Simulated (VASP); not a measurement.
# ZrN in VASP: relaxation of the atoms with r2SCAN

Aim: the relaxation of the atoms of ZrN with r2SCAN.

Program: VASP 6.6.1. These are calculated values, not measurements. Logs are shortened: lines on timing, memory, paths and dates and some standing lists are left out, and cuts for length are marked.

### Step 1. The cell of the first run

The cell holds a slab with vacuum, 6 atoms: a = 3.243 Å, b = 3.243 Å, c = 23.620 Å, α = 90.00°, β = 90.00°, γ = 120.00°.

### Step 2. Relaxation of the atoms, r2SCAN

POSCAR

```
ZrN
1.0
    3.2429610874      0.0000000000      0.0000000000
   -1.6214805437      2.8084866852      0.0000000000
    0.0000000000      0.0000000000     23.6196665999
N Zr
3 3
Selective dynamics
Direct
    0.3333333333      0.6666666667      0.3598696012  F F F
    0.0000000000      0.0000000000      0.4719739202  F F F
    0.6666666667      0.3333333333      0.5840782393  T T T
    0.6666666667      0.3333333333      0.4159217607  F F F
    0.3333333333      0.6666666667      0.5280260798  T T T
    0.0000000000      0.0000000000      0.6401303988  T T T
```

INCAR.step1

```
SYSTEM = ZrN
PREC = Accurate ; ENCUT = 580
ISMEAR = 0 ; SIGMA = 0.1
LREAL = .FALSE. ; LASPH = .TRUE.
NELM = 120 ; LDIPOL = .TRUE.
IDIPOL = 3 ; DIPOL = 0.5 0.5 0.500
GGA = PE ; ALGO = Normal
EDIFF = 1E-5 ; LWAVE = .TRUE.
LCHARG = .FALSE. ; GGA_COMPAT = .FALSE.
IBRION = 2 ; EDIFFG = -0.01
NELMIN = 4 ; NSW = 100
NELMDL = -8 ; KPAR = 4
```

INCAR.step2

```
SYSTEM = ZrN
PREC = Accurate ; ENCUT = 580
EDIFF = 1E-7 ; ISMEAR = 0
SIGMA = 0.1 ; LREAL = .FALSE.
LASPH = .TRUE. ; NELM = 120
ALGO = Normal ; ISIF = 2
LWAVE = .FALSE. ; LCHARG = .FALSE.
LDIPOL = .TRUE. ; IDIPOL = 3
DIPOL = 0.5 0.5 0.500 ; METAGGA = R2SCAN
LMIXTAU = .TRUE. ; IBRION = 2
NSW = 90 ; EDIFFG = -0.03
ISTART = 1 ; GGA_COMPAT = .FALSE.
NELMIN = 4 ; KPAR = 4
```

KPOINTS

```
regular mesh
0
G
  9 9 1
  0 0 0
```

Potentials or basis: VASP PAW PBE potentials, release 64 (N, Zr_sv).

On the command line:

```console
cat potpaw_PBE.64/N/POTCAR potpaw_PBE.64/Zr_sv/POTCAR > POTCAR
cp INCAR.step1 INCAR
mpirun -np 4 vasp_std > vasp.out
cp INCAR.step2 INCAR
mpirun -np 4 vasp_std > vasp.out
```

OUTCAR:

```text
SYSTEM = ZrN
   PREC = Accurate
   ENCUT = 580
   EDIFF = 1E-7
   ISMEAR = 0
   LREAL = .FALSE.
   LASPH = .TRUE.
   NELM = 120
   ISIF = 2
   METAGGA = R2SCAN
   IBRION = 2
   NSW = 90
   EDIFFG = -0.03
   ISTART = 1
   NELMIN = 4

 ion  position               nearest neighbor table
   1  0.333  0.667  0.360-   4 2.29   4 2.29   4 2.29
   2  0.000  0.000  0.472-   4 2.29   4 2.29   4 2.29   5 2.29   5 2.29   5 2.29
   3  0.667  0.333  0.584-   6 2.29   5 2.29   5 2.29   6 2.29   6 2.29   5 2.29
   4  0.667  0.333  0.416-   2 2.29   1 2.29   1 2.29   2 2.29   2 2.29   1 2.29   5 3.24   5 3.24
                             5 3.24
   5  0.333  0.667  0.528-   3 2.29   3 2.29   3 2.29   2 2.29   2 2.29   2 2.29   6 3.24   6 3.24
                             6 3.24   4 3.24   4 3.24   4 3.24
   6  0.000  0.000  0.640-   3 2.29   3 2.29   3 2.29   5 3.24   5 3.24   5 3.24

  LATTYP: Found a hexagonal cell.
 ALAT       =     3.2429610874
 C/A-ratio  =     7.2833641735

  Lattice vectors:

 A1 = (   3.2429610874,   0.0000000000,   0.0000000000)
 A2 = (  -1.6214805437,   2.8084866852,   0.0000000000)
 A3 = (   0.0000000000,   0.0000000000,  23.6196665999)

Analysis of symmetry for initial positions (statically):
=====================================================================
 Subroutine PRICEL returns:
 Original cell was already a primitive cell.

 Routine SETGRP: Setting up the symmetry group for a
 hexagonal supercell.

 Subroutine GETGRP returns: Found  6 space group operations
 (whereof  6 operations were pure point group operations)
 out of a pool of 24 trial point group operations.

The static configuration has the point symmetry C_3v.

Analysis of symmetry for dynamics (positions and initial velocities):
=====================================================================
 Subroutine PRICEL returns:
 Original cell was already a primitive cell.

 Routine SETGRP: Setting up the symmetry group for a
 hexagonal supercell.

 Subroutine GETGRP returns: Found  6 space group operations
 (whereof  6 operations were pure point group operations)
 out of a pool of 24 trial point group operations.

The dynamic configuration has the point symmetry C_3v.

Analysis of constrained symmetry for selective dynamics:
=====================================================================
 Subroutine PRICEL returns:
[... 117 lines left out ...]
   EMIN   =  10.00;   EMAX   =-10.00  energy-range for DOS
   EFERMI =   0.00;   METHOD = LEGACY
   ISMEAR =     0;   SIGMA  =   0.10  broadening in eV -4-tet -1-fermi 0-gaus
   EFERMI_NEDOS =   21; number of points for ismear=-14 and -15
   IALGO  =     38    algorithm
   IMIX   =      4    mixing-type and parameters
     AMIX     =   0.40;   BMIX     =  1.00
     AMIX_MAG =   1.60;   BMIX_MAG =  1.00
  volume/ion in A,a.u.               =      35.85       241.95
  Fermi-wavevector in a.u.,A,eV,Ry     =   1.013217  1.914702 13.967846  1.026608
  Thomas-Fermi vector in A             =   2.146372
   LORBIT       =      0    0 simple, 1 ext, 2 COOP (PROOUT), +10 PAW based schemes
   METAGGA = R2SCAN    functional components
   LHFCALC =     F    Hartree Fock is set to
   AEXX    =    0.0000 exact exchange contribution
   IVDW    =     0    specifies the selected vdW correction
   LEPSILON=     F    determine dielectric tensor
   LRPA    =     F    only Hartree local field effects (RPA)
 conjugate gradient relaxation of ions
 non-spin polarized calculation
 Gauss-broadening in eV      SIGMA  =   0.10
  energy-cutoff  :      580.00
  volume of cell :      215.12
 maximum number of plane-waves:      6865
 NGX is ok and might be reduce to    28

 dipolmoment           0.000000      0.000000      0.130349 electrons x Angstroem

--------------------------------------- Ionic step        1  -------------------------------------------

 number of electron      51.0000000 magnetization

 Free energy of the ion-electron system (eV)
  ---------------------------------------------------
  ext. energy  EPLUGINS =         0.00000000
  ---------------------------------------------------
  free energy    TOTEN  =      -102.16481639 eV

  energy without entropy =     -102.13399625  energy(sigma->0) =     -102.14940632

------------------------ aborting loop because EDIFF is reached ----------------------------------------

  FORCE on cell =-STRESS in cart. coord.  units (eV):
  Direction    XX          YY          ZZ          XY          YZ          ZX
  --------------------------------------------------------------------------------------
  -------------------------------------------------------------------------------------
  Total       -1.8187694     -1.8187694     -5.5110639      0.0000000      0.0000000      0.0000000
  in kB      -13.5456655    -13.5456655    -41.0448012      0.0000000      0.0000000      0.0000000
  external PRESSURE =     -22.7120441 kB  Pullay stress =       0.0000000 kB
[... 147 lines left out ...]
--------------------------------------- Ionic step        5  -------------------------------------------

 number of electron      51.0000000 magnetization

 dipolmoment           0.000000      0.000000     -0.204837 electrons x Angstroem

 Free energy of the ion-electron system (eV)
  ---------------------------------------------------
  ext. energy  EPLUGINS =         0.00000000
  ---------------------------------------------------
  free energy    TOTEN  =      -102.19882294 eV

  energy without entropy =     -102.16497656  energy(sigma->0) =     -102.18189975

 E-fermi :  -0.5524     XC(G=0):  -5.3141

 val. band max:       -0.5782785987   @ k =   0.3333   0.1111   0.0000
 cond. band min:      -0.5142524274   @ k =   0.1111   0.1111   0.0000
 fundamental gap:      0.0640261714
 Fermi energy:        -0.5524110177

 k-point     1 :       0.0000    0.0000    0.0000
  band No.  band energies     occupation
      1     -51.7301      2.00000
      2     -51.5040      2.00000
      3     -50.3721      2.00000
      4     -29.6009      2.00000
      5     -28.8816      2.00000
      6     -28.7601      2.00000
[... 385 lines left out ...]
     29       1.7189      0.00000
     30       2.6347      0.00000

------------------------ aborting loop because EDIFF is reached ----------------------------------------

 vacuum level on the upper side and lower side of the slab       (xc-potential included)        -1.996         1.987

  FORCE on cell =-STRESS in cart. coord.  units (eV):
  Direction    XX          YY          ZZ          XY          YZ          ZX
  --------------------------------------------------------------------------------------
  -------------------------------------------------------------------------------------
  Total       -1.5405326     -1.5405326     -4.8810246      0.0000000      0.0000000      0.0000000
  in kB      -11.4734386    -11.4734386    -36.3524519      0.0000000      0.0000000      0.0000000
  external PRESSURE =     -19.7664430 kB  Pullay stress =       0.0000000 kB
[... 21 lines left out ...]
  FREE ENERGIE OF THE ION-ELECTRON SYSTEM (eV)
  ---------------------------------------------------
  free  energy   TOTEN  =      -102.1988229379 eV

  energy  without entropy=     -102.1649765556  energy(sigma->0) =     -102.18189975

 reached required accuracy - stopping structural energy minimisation

 vacuum level on the upper side and lower side of the slab         3.942         8.011
```

OSZICAR.step1:

```text
N       E                     dE             d eps       ncg     rms          rms(c)
DAV:   1     0.592954079255E+03    0.59295E+03   -0.27271E+04   792   0.163E+03
DAV:   2    -0.392140837332E+01   -0.59688E+03   -0.58757E+03   926   0.454E+02
DAV:   3    -0.639412504429E+02   -0.60020E+02   -0.59445E+02  1132   0.125E+02
[... 94 lines left out ...]
       N       E                     dE             d eps       ncg     rms          rms(c)
DAV:   1    -0.561977212177E+02    0.19457E-05   -0.45220E-03   720   0.443E-01    0.940E-03
DAV:   2    -0.561979164650E+02   -0.19525E-03   -0.78252E-04   904   0.931E-02    0.120E-01
DAV:   3    -0.561977276571E+02    0.18881E-03   -0.61155E-04   712   0.628E-02    0.469E-03
DAV:   4    -0.561977284632E+02   -0.80613E-06   -0.64311E-06   566   0.152E-02
  11 F= -.56197728E+02 E0= -.56179257E+02  d E =-.114939E-04
```

Run time: 36 min. Hardware: 4 MPI ranks of AMD EPYC 7R43 (Zen 3), shared host; peak memory 0.48 GiB.

What came out:

```
Free energy               : -102.1988 eV
Energy gained by relaxing : 5.7 meV/atom
Ionic steps               : 5
Band gap on the k mesh    : zero (an odd number of electrons rules out a gap without spin polarisation)
```

Step by step:
| step | energy change (eV) | largest force on free atoms (eV/Å) | pressure (GPa) |
| --- | --- | --- | --- |
| 1 | 0.0000 | 1.1093 | -2.27 |
| 2 | -0.0335 | 0.1265 | -2.00 |
| 3 | -0.0337 | 0.0709 | -2.02 |
| 4 | -0.0340 | 0.0301 | -1.99 |
| 5 | -0.0340 | 0.0220 | -1.98 |

Final structure:
```
N Zr
1.0
     3.24296    0.00000    0.00000
    -1.62148    2.80849    0.00000
     0.00000    0.00000   23.61967
N Zr
3 3
Cartesian
  0.0000 1.8723 8.5000
  0.0000 0.0000 11.1479
  1.6215 0.9362 13.7902
  1.6215 0.9362 9.8239
  0.0000 1.8723 12.5196
  0.0000 0.0000 15.0926
```

Levels at points of the mesh, in eV from the Fermi level:
| k point | band 21 | band 22 | band 23 | band 24 | band 25 | band 26 | band 27 | band 28 | band 29 | band 30 |
| --- | --- | --- | --- | --- | --- | --- | --- | --- | --- | --- |
| (0.00, 0.00, 0.00) | -3.71 | -1.40 | -0.71 | -0.19 | -0.19 | 0.28 | 0.63 | 0.63 | 1.58 | 2.22 |

Caveat: the PAW data sets were made with another functional, which shifts forces and pressure a little; an odd number of electrons without spin polarisation forces a metal; a magnetic or distorted state may lie lower.

The gap in the log of VASP goes by the Fermi energy; the results here count the filled bands.